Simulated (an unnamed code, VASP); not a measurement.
# TePb in VASP and in the unnamed code

```
CELL_PARAMETERS angstrom
0.00000 3.27352 3.27352
3.27352 0.00000 3.27352
3.27352 3.27352 0.00000
ATOMIC_POSITIONS crystal
Pb 0.00000 0.00000 0.00000
Te 0.50000 0.50000 0.50000
```

Alike in both runs: task single point; functional BHLYP; k mesh 4 × 4 × 4; occupations fermi-dirac, width 0.05 eV; no spin polarisation.

|  | VASP | unnamed code |
| --- | --- | --- |
| version | VASP 6.6.1 | unnamed code |
| potentials or method | VASP PAW PBE potentials, release 64 (Pb_d, Te) | unnamed-code PAW |
| plane-wave cutoff (eV) | 520 | 420 |
| valence electrons in the cell | 20 | 30 |

```tsv
	VASP	unnamed code	unnamed code less VASP
gap on the k mesh at the Fermi level (eV)	3.02	3.02	-0.002
least direct gap on the mesh (eV)	3.02	3.02	-0.002
pressure (GPa)	1.1	1.6	+0.54
```

VASP's potentials were made for PBE, not for BHLYP. The functional is the same, so the differences come from potentials, cutoffs and numerics. VASP's potentials hold 20 valence electrons a cell and the unnamed code's 30, so a difference there can come from the potentials and not from the codes.

Neither program's run includes spin-orbit coupling.

How long it took:

- unnamed code: 13 s of wall time on 2 threads of an Intel Xeon Platinum 8581C (Emerald Rapids), started by `dft run input.yaml --threads 2 --pin off --max-ram 5632MiB --backend cpu --events-out ev --progress --plain --runs-dir out`.

Each run was timed once on a host shared with other jobs, which can slow it. A run may also have computed things that aren't shown. The unnamed code was a development build.
